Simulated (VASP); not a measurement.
Runs of VASP 6.6.1 on NiO. The structure is cubic, space group Fm-3m (No. 225). Conventional cell: a = 4.172 Å, b = 4.172 Å, c = 4.172 Å, α = 90.00°, β = 90.00°, γ = 90.00°. Within 2.8 Å of Ni (site symmetry m-3m) lie 6 O at 2.09 Å. Within 2.8 Å of O (site symmetry m-3m) lie 6 Ni at 2.09 Å. 

```tsv
fixed moment (μB)	pressure (GPa)	moment (μB)
1.2	(a)	1.20
1.8	6.0	1.80
0.9	(b)	0.90
0.3	-1.6	0.30
1.5	3.1	1.50
```

Alike in all rows: task single point; level PBE; potentials or basis VASP PAW PBE potentials, release 64 (Ni, O); spin collinear, ferromagnetic start; cell as given; k mesh 9 × 9 × 9; cutoff (eV) 600; smearing methfessel-paxton 0.1 eV.

Problem. Fill in the values left out.

Solution. (a) 1.1; (b) -0.3.

Caveats: the total moment is fixed, so each spin has its own Fermi level and the state may be an excited one; a cell with one magnetic atom can't hold antiferromagnetic order, which such compounds often take (at least some runs); the cell stands under pressure (at least some runs).

Cost: 5 timed runs behind this (PBE single point; inputs of 2 atoms) took 12 to 37 s of wall time each (median 30 s), on one MPI rank of Intel Xeon (Emerald Rapids) or Intel Xeon 8481C. Launch command: `mpirun -np 1 vasp_std > vasp.out`. The hosts were shared with other jobs, which can slow a run.
